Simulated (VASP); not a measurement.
# CdTe (F-43m) in VASP: a series of runs

CdTe is run at these levels: PBEsol, LDA; tasks: elastic constants, dielectric tensor.

Everything below comes from runs of VASP 6.6.1. Logs are shortened: lines on timing, memory, paths and dates and some standing lists are left out, and cuts for length are marked.

## Step 1: The cell of the first run

Symmetry: F-43m, No. 216, cubic system. Conventional cell: a = 6.410 Å, b = 6.410 Å, c = 6.410 Å, α = 90.00°, β = 90.00°, γ = 90.00°. Te (site symmetry -43m) has 4 Cd at 2.78 Å within 3.7 Å. Cd (site symmetry -43m) has 4 Te at 2.78 Å within 3.7 Å.

## Step 2: Elastic constants, PBEsol

INCAR

```
SYSTEM = CdTe
PREC = Accurate
ENCUT = 600
EDIFF = 1E-8
ISMEAR = 0
SIGMA = 0.01
LREAL = .FALSE.
LASPH = .TRUE.
NELM = 100
ALGO = Normal
ISIF = 3
LWAVE = .FALSE.
LCHARG = .TRUE.
GGA = PS
IBRION = 6
NFREE = 2
POTIM = 0.015
NSW = 1
```

KPOINTS

```
Automatic mesh
0
G
  5 5 5
  0 0 0
```

POSCAR

```
CdTe
1.0
    0.0000000000      3.2050000000      3.2050000000
    3.2050000000      0.0000000000      3.2050000000
    3.2050000000      3.2050000000      0.0000000000
Te Cd
1 1
Direct
    0.7500000000      0.7500000000      0.7500000000
    0.0000000000      0.0000000000      0.0000000000
```

Potentials or basis: VASP PAW PBE potentials, release 64 (Te, Cd).

Command:

```bash
$ cat potpaw_PBE.64/Te/POTCAR potpaw_PBE.64/Cd/POTCAR > POTCAR
$ mpirun -np 1 vasp_std > vasp.out
```

OUTCAR:

```text
SYSTEM = CdTe
   PREC = Accurate
   ENCUT = 600
   EDIFF = 1E-8
   ISMEAR = 0
   LREAL = .FALSE.
   LASPH = .TRUE.
   NELM = 100
   ISIF = 3
   GGA = PS
   IBRION = 6
   NFREE = 2
   POTIM = 0.015
   NSW = 1

 ion  position               nearest neighbor table
   1  0.750  0.750  0.750-   2 2.78   2 2.78   2 2.78   2 2.78
   2  0.000  0.000  0.000-   1 2.78   1 2.78   1 2.78   1 2.78

  LATTYP: Found a face centered cubic cell.
 ALAT       =     6.4100000000

  Lattice vectors:

 A1 = (   0.0000000000,   3.2050000000,   3.2050000000)
 A2 = (   3.2050000000,   0.0000000000,   3.2050000000)
 A3 = (   3.2050000000,   3.2050000000,   0.0000000000)

Analysis of symmetry for initial positions (statically):
=====================================================================
 Subroutine PRICEL returns:
 Original cell was already a primitive cell.

 Routine SETGRP: Setting up the symmetry group for a
 face centered cubic supercell.

 Subroutine GETGRP returns: Found 24 space group operations
 (whereof 24 operations were pure point group operations)
 out of a pool of 48 trial point group operations.

The static configuration has the point symmetry T_d .

Analysis of symmetry for dynamics (positions and initial velocities):
=====================================================================
 Subroutine PRICEL returns:
 Original cell was already a primitive cell.

 Routine SETGRP: Setting up the symmetry group for a
 face centered cubic supercell.

 Subroutine GETGRP returns: Found 24 space group operations
 (whereof 24 operations were pure point group operations)
 out of a pool of 48 trial point group operations.

The dynamic configuration has the point symmetry T_d .

 Subroutine INISYM returns: Found 24 space group operations
 (whereof 24 operations are pure point group operations),
 and found     1 'primitive' translations
[... 338 lines left out ...]
      9       2.5402      2.00000
     10       3.2845      0.00000
     11       7.0310      0.00000
     12       7.0409      0.00000
     13       7.0517      0.00000
[... 354 lines left out ...]
  band No.  band energies     occupation
      1      -8.3119      2.00000
      2      -5.7304      2.00000
      3      -5.6900      2.00000
      4      -5.6441      2.00000
      5      -5.5523      2.00000
      6      -4.9994      2.00000
      7      -1.9268      2.00000
      8      -0.0942      2.00000
      9       0.7540      2.00000
     10       5.2286      0.00000
     11       6.4482      0.00000
     12      10.0929      0.00000
     13      10.4039      0.00000

 [... further k-points ...]
[... 5 lines left out ...]
  --------------------------------------------------------------------------------------
  -------------------------------------------------------------------------------------
  Total        0.7762509      0.7778724      0.7778724      0.0000000      0.1073691      0.0000000
  in kB       18.8885500     18.9280052     18.9280052      0.0000000      2.6126163      0.0000000
  external PRESSURE =      18.9148535 kB  Pullay stress =       0.0000000 kB
[... 17 lines left out ...]
  FREE ENERGIE OF THE ION-ELECTRON SYSTEM (eV)
  ---------------------------------------------------
  free  energy   TOTEN  =        -5.4532840213 eV

  energy  without entropy=       -5.4532840213  energy(sigma->0) =       -5.45328402

 INTERNAL STRAIN TENSORS FROM STRAINED CELLS
 ============================================

 INTERNAL STRAIN TENSOR FOR ION    1 for displacements in x,y,z  (eV/Angst):
          X           Y           Z          XY          YZ          ZX
  --------------------------------------------------------------------------------
  x    -0.00000     0.00000     0.00000     0.00000     7.20558    -0.00000
  y    -0.00000    -0.00000     0.00000     0.00000     0.00000     7.20559
  z    -0.00000     0.00000     0.00000     7.20583     0.00000    -0.00000

 INTERNAL STRAIN TENSORS FROM DISPLACED ATOMS
 ============================================

 INTERNAL STRAIN TENSOR FOR ION    1 for displacements in x,y,z  (eV/Angst):
          X           Y           Z          XY          YZ          ZX
  --------------------------------------------------------------------------------
  x     0.00000     0.00000     0.00000    -0.00000     7.16208     0.00000
  y    -0.00000     0.00000    -0.00000    -0.00000    -0.00000     7.16208
  z     0.00000     0.00000     0.00000     7.16208     0.00000    -0.00000

 INTERNAL STRAIN TENSOR FOR ION    2 for displacements in x,y,z  (eV/Angst):
          X           Y           Z          XY          YZ          ZX
  --------------------------------------------------------------------------------
  x     0.00000     0.00000     0.00000     0.00000    -7.15988    -0.00000
  y     0.00000     0.00000     0.00000    -0.00000     0.00000    -7.15988
  z     0.00000     0.00000     0.00000    -7.15988     0.00000     0.00000

 Eigenvectors and eigenvalues of the dynamical matrix
 ----------------------------------------------------

   1 f  =    4.555290 THz    28.621731 2PiTHz  151.948115 cm-1    18.839157 meV
             X         Y         Z           dx          dy          dz
      4.807500  4.807500  4.807500     0.000000    0.684788    0.000000
      0.000000  0.000000  0.000000     0.000000   -0.728742    0.000000
[... 21 lines left out ...]
   6 f/i=    0.002635 THz     0.016559 2PiTHz    0.087911 cm-1     0.010900 meV
             X         Y         Z           dx          dy          dz
      4.807500  4.807500  4.807500     0.000000    0.000000    0.728742
      0.000000  0.000000  0.000000     0.000000    0.000000    0.684788

--------------------------------------------------------------------------------------------------------

 ELASTIC MODULI CONTR FROM IONIC RELAXATION (kBar)
 Direction    XX          YY          ZZ          XY          YZ          ZX
 --------------------------------------------------------------------------------
 XX          -0.0000     -0.0000      0.0000     -0.0000      0.0000      0.0000
 YY          -0.0000     -0.0000     -0.0000     -0.0000     -0.0000      0.0000
 ZZ           0.0000     -0.0000     -0.0000      0.0000     -0.0000      0.0000
 XY          -0.0000     -0.0000      0.0000   -245.8956      0.0000      0.0000
 YZ           0.0000     -0.0000     -0.0000      0.0000   -245.8956      0.0000
 ZX           0.0000      0.0000      0.0000      0.0000      0.0000   -245.8956
 --------------------------------------------------------------------------------

 TOTAL ELASTIC MODULI (kBar)
 Direction    XX          YY          ZZ          XY          YZ          ZX
 --------------------------------------------------------------------------------
 XX         587.3323    430.2822    430.2822      0.0000      0.0000     -0.0000
 YY         430.2822    587.3323    430.2822     -0.0000     -0.0000      0.0000
 ZZ         430.2822    430.2822    587.3323      0.0000     -0.0000      0.0000
 XY           0.0000     -0.0000      0.0000    190.8237      0.0000      0.0000
 YZ           0.0000     -0.0000     -0.0000      0.0000    190.8237      0.0000
 ZX          -0.0000      0.0000      0.0000      0.0000      0.0000    190.8237
 --------------------------------------------------------------------------------
```

OSZICAR:

```text
N       E                     dE             d eps       ncg     rms          rms(c)
DAV:   1     0.118348879121E+03    0.11835E+03   -0.91077E+03   260   0.135E+03
DAV:   2    -0.937890507121E+00   -0.11929E+03   -0.11483E+03   305   0.303E+02
DAV:   3    -0.566982567150E+01   -0.47319E+01   -0.47237E+01   315   0.624E+01
[... 209 lines left out ...]
DAV:   4    -0.545328310053E+01    0.15959E-04   -0.79939E-05   802   0.658E-02    0.148E-02
DAV:   5    -0.545328414239E+01   -0.10419E-05   -0.36943E-06   782   0.139E-02    0.528E-03
DAV:   6    -0.545328395327E+01    0.18912E-06   -0.87121E-07   762   0.691E-03    0.280E-03
DAV:   7    -0.545328401508E+01   -0.61807E-07   -0.13874E-07   822   0.286E-03    0.530E-04
DAV:   8    -0.545328402128E+01   -0.62043E-08   -0.79918E-09   546   0.661E-04
  17 F= -.54532840E+01 E0= -.54532840E+01  d E =-.846507E-47
```

Run time: 3.6 min. Hardware: 1 thread of AMD EPYC 9R45 (Zen 5), shared host; peak memory 0.23 GiB.

Results:

```
Elastic constants C11, C12, C44                         : 61, 45, 19 GPa
Voigt bulk modulus                                      : 50 GPa
Highest phonon frequency at Γ, LO-TO splitting left out : 152 cm⁻¹
```

Phonon frequencies in cm⁻¹ (negative: imaginary):
```csv
q point,frequencies
"(0.000, 0.000, 0.000)",0 0 0 152 152 152
```

Elastic tensor in Voigt notation (GPa, in the Cartesian axes of the cell as first typed):
```
61 45 45  0  0  0
45 61 45  0  0  0
45 45 61  0  0  0
 0  0  0 19  0  0
 0  0  0  0 19  0
 0  0  0  0  0 19
```

Clamped-ion elastic tensor (GPa):
```
61 45 45  0  0  0
45 61 45  0  0  0
45 45 61  0  0  0
 0  0  0 44  0  0
 0  0  0  0 44  0
 0  0  0  0  0 44
```

On the elastic constants: the cell is under a pressure of 1.9 GPa, the mean of the first three numbers on OUTCAR's first "in kB" line. That line isn't among those quoted here. By convention, VASP's IBRION = 6 tables give the curvature of the energy in logarithmic strain, while the moduli and stability follow from the slopes of stress against strain. In a stressed cell the two differ by the pressure in the nine constants of the upper-left block (C11, C12, …, C33). So 1.9 GPa was added to those nine, and the others, such as C44, are unchanged. That makes C11 61 GPa in place of 59, and the Voigt bulk modulus 50 GPa in place of 48. The table in the OUTCAR excerpt is as VASP printed it.

Caveat: the cell is under stress, which shifts elastic constants; the PAW data sets were made with another functional, which shifts forces and pressure a little; spin-orbit coupling is left out, which moves the levels of the heavy elements.

## Step 3: Dielectric tensor, LDA

INCAR

```
SYSTEM = CdTe
PREC = Accurate ; ENCUT = 520
EDIFF = 1E-8 ; ISMEAR = 0
SIGMA = 0.01 ; LREAL = .False.
LASPH = .True. ; NELM = 80
ALGO = Normal ; ISIF = 2
LWAVE = .False. ; LCHARG = .False.
GGA = CA ; LEPSILON = .True.
```

KPOINTS

```
Automatic mesh
0
Gamma
  7 7 7
  0 0 0
```

POSCAR is that of step 2.

Potentials or basis: VASP PAW LDA potentials, release 64 (Te, Cd).

Command:

```bash
$ cat potpaw_LDA.64/Te/POTCAR potpaw_LDA.64/Cd/POTCAR > POTCAR
$ mpirun -np 1 vasp_std > vasp.out
```

OUTCAR:

```text
SYSTEM = CdTe
   PREC = Accurate
   ENCUT = 520
   EDIFF = 1E-8
   ISMEAR = 0
   LREAL = .False.
   LASPH = .True.
   NELM = 80
   ISIF = 2
   GGA = CA
   LEPSILON = .True.

 ion  position               nearest neighbor table
   1  0.750  0.750  0.750-   2 2.78   2 2.78   2 2.78   2 2.78
   2  0.000  0.000  0.000-   1 2.78   1 2.78   1 2.78   1 2.78

  LATTYP: Found a face centered cubic cell.
 ALAT       =     6.4100000000

  Lattice vectors:

 A1 = (   0.0000000000,   3.2050000000,   3.2050000000)
 A2 = (   3.2050000000,   0.0000000000,   3.2050000000)
[... 560 lines left out ...]
 PIEZOELECTRIC TENSOR FIELD DIRECTION 3  (C/m^2)
 -----------------------------------------------------------------------------
    -0.00040  0.68671  0.00000
     0.68671 -0.00040  0.00000
     0.00000  0.00000  0.00010

 MACROSCOPIC STATIC DIELECTRIC TENSOR (including local field effects in DFT)
 ------------------------------------------------------
          14.211826    -0.000000    -0.000000
           0.000000    14.211826    -0.000000
          -0.000000     0.000000    14.211826
 ------------------------------------------------------

 PIEZOELECTRIC TENSOR (including local field effects)  for field in x, y, z        (e  Angst)
          XX          YY          ZZ          XY          YZ          ZX
  --------------------------------------------------------------------------------
  x    -0.00000     0.00000     0.00000     0.00000     2.85100     0.00000
  y     0.00000     0.00000     0.00000     0.00000     0.00000     2.85100
  z     0.00000     0.00000    -0.00000     2.85100     0.00000     0.00000

 PIEZOELECTRIC TENSOR (including local field effects)  for field in x, y, z        (C/m^2)
          XX          YY          ZZ          XY          YZ          ZX
  --------------------------------------------------------------------------------
  x    -0.00000     0.00000     0.00000     0.00000     0.69374     0.00000
  y     0.00000     0.00000     0.00000     0.00000     0.00000     0.69374
  z     0.00000     0.00000    -0.00000     0.69374     0.00000     0.00000

 BORN EFFECTIVE CHARGES (including local field effects) (in |e|, cummulative output)
 ---------------------------------------------------------------------------------
 ion    1
    1    -2.30108     0.00000     0.00000
    2     0.00000    -2.30108    -0.00000
    3    -0.00000     0.00000    -2.30108
 ion    2
    1     2.30108    -0.00000    -0.00000
    2    -0.00000     2.30108     0.00000
    3     0.00000    -0.00000     2.30108
```

It took 2.7 min on 1 thread of Intel Xeon Platinum 8488C (Sapphire Rapids), shared host; peak memory 0.3 GiB.

What came out:

* Band gap on the k mesh: 0.65 eV
* Electronic dielectric tensor (diagonal): 14.21
* Born charges (mean of the diagonal): Te -2.30; Cd +2.30 e

Levels at points of the mesh, in eV from the valence-band top:
| k point | band 5 | band 6 | band 7 | band 8 | band 9 | band 10 | band 11 | band 12 | band 13 |
| --- | --- | --- | --- | --- | --- | --- | --- | --- | --- |
| (0.00, 0.00, 0.00) | -8.12 | -8.12 | 0.00 | 0.00 | 0.00 | 0.65 | 4.48 | 4.48 | 4.48 |

Electronic dielectric tensor:
```
14.21  0.00  0.00
 0.00 14.21  0.00
 0.00  0.00 14.21
```

Born effective charge tensors (e):
atom 1, Te
```
-2.30  0.00  0.00
 0.00 -2.30  0.00
 0.00  0.00 -2.30
```
atom 2, Cd
```
2.30 0.00 0.00
0.00 2.30 0.00
0.00 0.00 2.30
```

Caveat: the gap is small at this level, which inflates the dielectric constant; semilocal functionals underestimate gaps, and a narrow one can read as zero; spin-orbit coupling is left out, which moves the levels of the heavy elements.
